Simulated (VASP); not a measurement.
# BeSiSb2 (P1) in VASP: a series of runs

Aim: see how the results for BeSiSb2 move with the level of theory and the settings. Levels: PBE, r2SCAN. Tasks: single point.

Program: VASP 6.6.1. These are calculated values, not measurements. Logs are shortened: lines on timing, memory, paths and dates and some standing lists are left out, and cuts for length are marked.

**1. The cell of the first run**

The typed cell holds 16 atoms: a = 8.246 Å, b = 8.246 Å, c = 5.781 Å, α = 90.00°, β = 90.00°, γ = 90.00°.

**2. Single point, PBE**

File INCAR:

```
ALGO = Normal
EDIFF = 1E-6
ENCUT = 520
GGA = PE
ISIF = 2
ISMEAR = -1
LASPH = T
LCHARG = F
LREAL = Auto
LWAVE = F
NBANDS = 46
NELM = 60
PREC = Accurate
SIGMA = 0.19
```

File KPOINTS:

```
k-points
0
Gamma
  2 2 2
```

File POSCAR:

```
BeSiSb2
1.0
    8.2460800000      0.0000000000      0.0000000000
    0.0000000000      8.2460800000      0.0000000000
    0.0000000000      0.0000000000      5.7808800000
Be Sb Si
4 8 4
Direct
    0.0060862858     -0.0063344037      0.0200478128
   -0.0027328137      0.4927096269      0.0069818090
    0.5141035498     -0.0002281084      0.0164291596
    0.5208163151      0.4850972826     -0.0235906990
    0.0039377498      0.2534542474      0.2334800238
    0.2405285906     -0.0047260031      0.7819911501
    0.0020431526      0.7583718567      0.2234460843
    0.2482640236      0.4912000611      0.7634886038
    0.5054527727      0.2612458283      0.2340941172
    0.7530972292     -0.0004203209      0.7819480771
    0.4875797955      0.7498856426      0.2273558697
    0.7570347365      0.4963378963      0.7624434342
    0.2661618612      0.2314668303      0.4848384675
    0.2709908223      0.7774908805      0.4818864948
    0.7405152509      0.2323972118      0.5214636872
    0.7465776466      0.7498087576      0.4649456484
```

Potentials or basis: VASP PAW PBE potentials, release 64 (Be, Sb, Si).

Run with:

```
$ cat potpaw_PBE.64/Be/POTCAR potpaw_PBE.64/Sb/POTCAR potpaw_PBE.64/Si/POTCAR > POTCAR
$ mpirun -np 1 vasp_std > vasp.out
```

OUTCAR:

```text
EDIFF = 1E-6
   ENCUT = 520
   GGA = PE
   ISIF = 2
   ISMEAR = -1
   LASPH = T
   LREAL = Auto
   NELM = 60
   PREC = Accurate

 ion  position               nearest neighbor table
   1  0.006  0.994  0.020-   7 2.27   6 2.37   5 2.47  10 2.50
   2  0.997  0.493  0.007-   5 2.37  12 2.43   8 2.50   7 2.52
   3  0.514  1.000  0.016-  10 2.39  11 2.40   9 2.50   6 2.63
   4  0.521  0.485  0.976-  12 2.31   9 2.38   8 2.56  11 2.64
   5  0.004  0.253  0.233-   2 2.37   1 2.47  13 2.61  15 2.74
   6  0.241  0.995  0.782-   1 2.37  14 2.51  13 2.61   3 2.63   7 3.77
   7  0.002  0.758  0.223-   1 2.27   2 2.52  16 2.53  14 2.68   6 3.77
   8  0.248  0.491  0.763-   2 2.50   4 2.56  13 2.68  14 2.87
   9  0.505  0.261  0.234-   4 2.38  13 2.46   3 2.50  15 2.56
  10  0.753  1.000  0.782-   3 2.39  15 2.44   1 2.50  16 2.76
  11  0.488  0.750  0.227-  14 2.33   3 2.40  16 2.54   4 2.64
  12  0.757  0.496  0.762-   4 2.31   2 2.43  15 2.59  16 2.71
  13  0.266  0.231  0.485-   9 2.46   6 2.61   5 2.61   8 2.68
  14  0.271  0.777  0.482-  11 2.33   6 2.51   7 2.68   8 2.87
  15  0.741  0.232  0.521-  10 2.44   9 2.56  12 2.59   5 2.74
  16  0.747  0.750  0.465-   7 2.53  11 2.54  12 2.71  10 2.76

  LATTYP: Found a simple tetragonal cell.
 ALAT       =     8.2460800000
 C/A-ratio  =     0.7010458303

  Lattice vectors:

 A1 = (   8.2460800000,   0.0000000000,   0.0000000000)
 A2 = (   0.0000000000,   8.2460800000,   0.0000000000)
 A3 = (   0.0000000000,   0.0000000000,   5.7808800000)

Analysis of symmetry for initial positions (statically):
=====================================================================
 Subroutine PRICEL returns:
 Original cell was already a primitive cell.

 Routine SETGRP: Setting up the symmetry group for a
 simple tetragonal supercell.

 Subroutine GETGRP returns: Found  1 space group operations
 (whereof  1 operations were pure point group operations)
 out of a pool of 16 trial point group operations.

The static configuration has the point symmetry C_1 .

Analysis of symmetry for dynamics (positions and initial velocities):
=====================================================================
 Subroutine PRICEL returns:
 Original cell was already a primitive cell.

 Routine SETGRP: Setting up the symmetry group for a
 simple tetragonal supercell.

 Subroutine GETGRP returns: Found  1 space group operations
 (whereof  1 operations were pure point group operations)
 out of a pool of 16 trial point group operations.

The dynamic configuration has the point symmetry C_1 .

 Subroutine INISYM returns: Found  1 space group operations
 (whereof  1 operations are pure point group operations),
 and found     1 'primitive' translations

----------------------------------------------------------------------------------------

                                     Primitive cell

  volume of cell :     393.0873

  direct lattice vectors                    reciprocal lattice vectors
     8.246080000  0.000000000  0.000000000     0.121269743  0.000000000  0.000000000
     0.000000000  8.246080000  0.000000000     0.000000000  0.121269743  0.000000000
     0.000000000  0.000000000  5.780880000     0.000000000  0.000000000  0.172984044

  length of vectors
     8.246080000  8.246080000  5.780880000     0.121269743  0.121269743  0.172984044

  position of ions in fractional coordinates (direct lattice)
     0.006086286  0.993665596  0.020047813
     0.997267186  0.492709627  0.006981809
     0.514103550  0.999771892  0.016429160
     0.520816315  0.485097283  0.976409301
     0.003937750  0.253454247  0.233480024
     0.240528591  0.995273997  0.781991150
[... 8 lines left out ...]
     0.740515251  0.232397212  0.521463687
     0.746577647  0.749808758  0.464945648

  ion indices of the primitive-cell ions
   primitive index   ion index
                 1           1
                 2           2
                 3           3
                 4           4
                 5           5
                 6           6
[... 8 lines left out ...]
                15          15
                16          16

----------------------------------------------------------------------------------------

 KPOINTS: k-points

Automatic generation of k-mesh.
 Grid dimensions read from file:
 generate k-points for:    2    2    2

 Generating k-lattice:

  Cartesian coordinates                     Fractional coordinates (reciprocal lattice)
     0.060634871  0.000000000  0.000000000     0.500000000  0.000000000  0.000000000
     0.000000000  0.060634871  0.000000000     0.000000000  0.500000000  0.000000000
     0.000000000  0.000000000  0.086492022     0.000000000  0.000000000  0.500000000

  Length of vectors
     0.060634871  0.060634871  0.086492022

  Shift w.r.t. Gamma in fractional coordinates (k-lattice)
     0.000000000  0.000000000  0.000000000

 Subroutine IBZKPT returns following result:
 ===========================================

 Found      8 irreducible k-points:

 Following reciprocal coordinates:
            Coordinates               Weight
  0.000000  0.000000  0.000000      1.000000
  0.500000  0.000000  0.000000      1.000000
  0.000000  0.500000  0.000000      1.000000
  0.500000  0.500000  0.000000      1.000000
  0.000000  0.000000  0.500000      1.000000
  0.500000  0.000000  0.500000      1.000000
  0.000000  0.500000  0.500000      1.000000
  0.500000  0.500000  0.500000      1.000000
   k-points           NKPTS =      8   k-points in BZ     NKDIM =      8   number of bands    NBANDS=     46
   number of dos      NEDOS =    301   number of ions     NIONS =     16
   total plane-waves  NPLWV = 196608
   dimension x,y,z NGX =    64 NGY =   64 NGZ =   48
   dimension x,y,z NGXF=   128 NGYF=  128 NGZF=   96
   ions per type =               4   8   4
   NGX,Y,Z   is equivalent  to a cutoff of  12.90, 12.90, 13.80 a.u.
   NGXF,Y,Z  is equivalent  to a cutoff of  25.81, 25.81, 27.61 a.u.
 SYSTEM =  unknown system
   PREC   = accura    normal or accurate (medium, high low for compatibility)
   ISTART =      0    job   : 0-new  1-cont  2-samecut
   ICHARG =      2    charge: 1-file 2-atom 10-const
   ISPIN  =      1    spin polarized calculation?
   LNONCOLLINEAR =      F non collinear calculations
   LSORBIT =      F    spin-orbit coupling
   LASPH  =      T    aspherical Exc in radial PAW
   ENCUT  =  520.0 eV  38.22 Ry    6.18 a.u.  15.33 15.33 10.75*2*pi/ulx,y,z
   NELM   =     60;   NELMIN=  2; NELMDL= -5     # of ELM steps
   EDIFF  = 0.1E-05   stopping-criterion for ELM
   LREAL  =      T    real-space projection
   EDIFFG = 0.1E-04   stopping-criterion for IOM
   NSW    =      0    number of steps for IOM
   IBRION =     -1    ionic relax: 0-MD 1-quasi-New 2-CG
   NFREE  =      0    steps in history (QN), initial steepest desc. (CG)
   ISIF   =      2    stress and relaxation
   ISYM   =      2    0-nonsym 1-usesym 2-fastsym
   POTIM  = 0.5000    time-step for ionic-motion
   TEBEG  =    0.0;   TEEND  =   0.0 temperature during run
   PSTRESS=    0.0 pullay stress
   NELECT =      64.0000    total number of electrons
   NUPDOWN=      -1.0000    fix difference up-down
   EMIN   =  10.00;   EMAX   =-10.00  energy-range for DOS
   EFERMI =   0.00;   METHOD = LEGACY
   ISMEAR =    -1;   SIGMA  =   0.19  broadening in eV -4-tet -1-fermi 0-gaus
   EFERMI_NEDOS =   21; number of points for ismear=-14 and -15
   IALGO  =     38    algorithm
   IMIX   =      4    mixing-type and parameters
     AMIX     =   0.40;   BMIX     =  1.00
     AMIX_MAG =   1.60;   BMIX_MAG =  1.00
  volume/ion in A,a.u.               =      24.57       165.79
  Fermi-wavevector in a.u.,A,eV,Ry     =   0.893933  1.689289 10.872645  0.799117
  Thomas-Fermi vector in A             =   2.016074
   LORBIT       =      0    0 simple, 1 ext, 2 COOP (PROOUT), +10 PAW based schemes
   GGA     = PE    functional components
   LHFCALC =     F    Hartree Fock is set to
   AEXX    =    0.0000 exact exchange contribution
   IVDW    =     0    specifies the selected vdW correction
   LEPSILON=     F    determine dielectric tensor
   LRPA    =     F    only Hartree local field effects (RPA)
 non-spin polarized calculation
  energy-cutoff  :      520.00
  volume of cell :      393.09
 maximum number of plane-waves:     10638
 NGX is ok and might be reduce to    64
   NGX = 31   NGY = 31   NGZ = 21

 number of electron      64.0000000 magnetization

 Free energy of the ion-electron system (eV)
  ---------------------------------------------------
  ext. energy  EPLUGINS =         0.00000000
  ---------------------------------------------------
  free energy    TOTEN  =       -66.40797009 eV

  energy without entropy =      -66.03638564  energy(sigma->0) =      -66.22217786

 E-fermi :   5.7393     XC(G=0):  -9.0636

 val. band max:        5.7279261412   @ k =   0.0000   0.0000   0.0000
 cond. band min:       5.7991407786   @ k =   0.0000   0.0000   0.0000
 fundamental gap:      0.0712146374
 Fermi energy:         5.7393260515

 k-point     1 :       0.0000    0.0000    0.0000
  band No.  band energies     occupation
      1      -6.3549      2.00000
      2      -5.2987      2.00000
      3      -4.9599      2.00000
      4      -4.3594      2.00000
      5      -4.0682      2.00000
      6      -3.6750      2.00000
[... 36 lines left out ...]
     43       8.4055      0.00000
     44       8.5626      0.00000

 k-point     2 :       0.5000    0.0000    0.0000
  band No.  band energies     occupation
      1      -6.0241      2.00000
      2      -5.7845      2.00000
      3      -4.9904      2.00000
      4      -4.4755      2.00000
      5      -3.8900      2.00000
      6      -3.8661      2.00000
[... 36 lines left out ...]
     43       8.5566      0.00000
     44       8.6191      0.00000

 k-point     3 :       0.0000    0.5000    0.0000
  band No.  band energies     occupation
      1      -6.0626      2.00000
      2      -5.8390      2.00000
      3      -4.6908      2.00000
      4      -4.3587      2.00000
      5      -4.1085      2.00000
      6      -3.9220      2.00000
[... 36 lines left out ...]
     43       8.6019      0.00000
     44       8.6923      0.00000

 k-point     4 :       0.5000    0.5000    0.0000
  band No.  band energies     occupation
      1      -5.7594      2.00000
      2      -5.5579      2.00000
      3      -5.4173      2.00000
      4      -5.1738      2.00000
      5      -3.7179      2.00000
      6      -3.5201      2.00000
[... 36 lines left out ...]
     43       9.4193      0.00000
     44       9.5148      0.00000

 k-point     5 :       0.0000    0.0000    0.5000
  band No.  band energies     occupation
      1      -5.8483      2.00000
      2      -5.1802      2.00000
      3      -4.8755      2.00000
      4      -4.7537      2.00000
      5      -4.1821      2.00000
      6      -3.9067      2.00000
[... 36 lines left out ...]
     43       8.7947      0.00000
     44       9.0609      0.00000

 k-point     6 :       0.5000    0.0000    0.5000
  band No.  band energies     occupation
      1      -5.5936      2.00000
      2      -5.2585      2.00000
      3      -4.8774      2.00000
      4      -4.6467      2.00000
      5      -4.5871      2.00000
      6      -4.1990      2.00000
[... 36 lines left out ...]
     43       8.8748      0.00000
     44       8.8942      0.00000

 k-point     7 :       0.0000    0.5000    0.5000
  band No.  band energies     occupation
      1      -5.6368      2.00000
      2      -5.4260      2.00000
      3      -4.6903      2.00000
      4      -4.5618      2.00000
      5      -4.3658      2.00000
      6      -4.0617      2.00000
[... 36 lines left out ...]
     43       8.8769      0.00000
     44       9.0276      0.00000

 k-point     8 :       0.5000    0.5000    0.5000
  band No.  band energies     occupation
      1      -5.3963      2.00000
      2      -5.1809      2.00000
      3      -4.9412      2.00000
      4      -4.7809      2.00000
      5      -4.4122      2.00000
      6      -4.2809      2.00000
[... 36 lines left out ...]
     43       9.4175      0.00000
     44       9.6206      0.00000
 [bands above 44 left out]

------------------------ aborting loop because EDIFF is reached ----------------------------------------

  FORCE on cell =-STRESS in cart. coord.  units (eV):
  Direction    XX          YY          ZZ          XY          YZ          ZX
  --------------------------------------------------------------------------------------
  -------------------------------------------------------------------------------------
  Total        9.9505429      4.0253588      6.4470140     -0.4128177     -2.8020894     -5.4667508
  in kB       40.5572330     16.4068850     26.2772647     -1.6825959    -11.4209839    -22.2818279
  external PRESSURE =      27.7471276 kB  Pullay stress =       0.0000000 kB

 VOLUME and BASIS-vectors are now :
 -----------------------------------------------------------------------------
  energy-cutoff  :      520.00
  volume of cell :      393.09
      direct lattice vectors                 reciprocal lattice vectors
     8.246080000  0.000000000  0.000000000     0.121269743  0.000000000  0.000000000
     0.000000000  8.246080000  0.000000000     0.000000000  0.121269743  0.000000000
     0.000000000  0.000000000  5.780880000     0.000000000  0.000000000  0.172984044

 POSITION                                       TOTAL-FORCE (eV/Angst)
 -----------------------------------------------------------------------------------
      0.05019      8.19385      0.11589        -0.555620      1.141109     -0.684072
      8.22354      4.06292      0.04036         0.363158      0.631797     -0.305694
      4.23934      8.24420      0.09498        -0.719462      0.330765     -0.312203
      4.29469      4.00015      5.64450        -1.358227      0.774012      0.288382
      0.03247      2.09000      1.34972        -0.449731     -0.707907      0.116471
      1.98342      8.20711      4.52060         1.205234      0.609096      0.465225
[... 8 lines left out ...]
      6.10635      1.91637      3.01452         0.962605      1.251178     -1.042852
      6.15634      6.18298      2.68779         0.091282      0.066272      1.727562
 -----------------------------------------------------------------------------------
    total drift:                               -0.001490     -0.003511     -0.000161

  FREE ENERGIE OF THE ION-ELECTRON SYSTEM (eV)
  ---------------------------------------------------
  free  energy   TOTEN  =       -66.4079700922 eV

  energy  without entropy=      -66.0363856354  energy(sigma->0) =      -66.22217786
```

Run time: 2.7 min. Hardware: 1 thread of AMD EPYC 7R13 (Zen 3), shared host; peak memory 0.45 GiB.

What came out:

```yaml
Free_energy: -66.4080 eV
Pressure: 2.8 GPa
Largest_force: 3.865 eV/Å
Band_gap_on_the_k_mesh: zero (bands 32 and 33 overlap by 0.01 eV)
```

Forces on the atoms (eV/Å):
```
Be  -0.556  1.141 -0.684
Be   0.363  0.632 -0.306
Be  -0.719  0.331 -0.312
Be  -1.358  0.774  0.288
Sb  -0.450 -0.708  0.116
Sb   1.205  0.609  0.465
Sb   0.743 -1.240 -0.088
Sb   0.532  0.421 -0.081
Sb   0.722 -0.838 -0.937
Sb   0.164 -1.486  0.451
Sb   2.093 -0.535 -2.524
Sb   0.464  0.383 -0.207
Si  -1.358  0.759  1.108
Si  -2.900 -1.559  2.024
Si   0.963  1.251 -1.043
Si   0.091  0.066  1.728
```

Stress tensor (GPa, compression positive):
```
 4.06 -0.17 -2.23
-0.17  1.64 -1.14
-2.23 -1.14  2.63
```

Caveat: the k points lie up to 0.54 Å⁻¹ apart; the atoms stand as in a frame of molecular dynamics; spin-orbit coupling is left out, which moves the levels of the heavy elements; forces of over 1 eV/Å act on the atoms, so gaps and moduli don't describe the material at rest.

(Part 1 of 3 ends here.)
